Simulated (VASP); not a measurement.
Crystal: B.

```xyz
1
Lattice="0.0000 1.4812 1.4812 1.4812 0.0000 1.4812 1.4812 1.4812 0.0000" Properties=species:S:1:pos:R:3 pbc="T T T"
B     0.0000    0.0000    0.0000
```

This isn't the form of B at room conditions, which is rhombohedral.

- Program: VASP 6.6.1
- Task: relaxation of cell and atoms
- Functional: LDA
- Potentials or basis: VASP PAW LDA potentials, release 64 (B)
- Cutoff: 500 eV
- k mesh: 23 × 23 × 23
- Occupations: fermi-dirac, width 0.05 eV
- Spin: no spin polarisation

At the start: pressure -29.5 GPa; volume 6.50 Å³/atom.

Problem. Where does the relaxation end?

Solution. Over 3 steps the energy falls by 81.5 meV/atom and the volume is 5.70 Å³/atom (-12.3 %); space group Fm-3m (No. 225, to 0.1 Å) before and after.

The path:
```csv
step,energy change (eV),largest force (eV/Å),pressure (GPa),volume (Å³)
1,0.0000,0.0000,-29.48,6.50
2,-0.0692,0.0000,15.26,5.44
3,-0.0815,0.0000,0.10,5.70
```

Final structure:
```cif
data_structure
_symmetry_space_group_name_H-M 'P 1'
_symmetry_Int_Tables_number 1
_cell_length_a 2.0055
_cell_length_b 2.0055
_cell_length_c 2.0055
_cell_angle_alpha 60.000
_cell_angle_beta 60.000
_cell_angle_gamma 60.000
_cell_volume 5.70
loop_
_atom_site_label
_atom_site_type_symbol
_atom_site_fract_x
_atom_site_fract_y
_atom_site_fract_z
_atom_site_occupancy
B1 B 0.00000 0.00000 0.00000 1
```

Caveat: an odd number of electrons without spin polarisation forces a metal; a magnetic or distorted state may lie lower.

Timing: the LDA cell relaxation behind this took 8.8 s (wall time) on one MPI rank of Intel Xeon 8481C. Launch command: `mpirun -np 1 vasp_std > vasp.out`. The host was shared with other jobs.
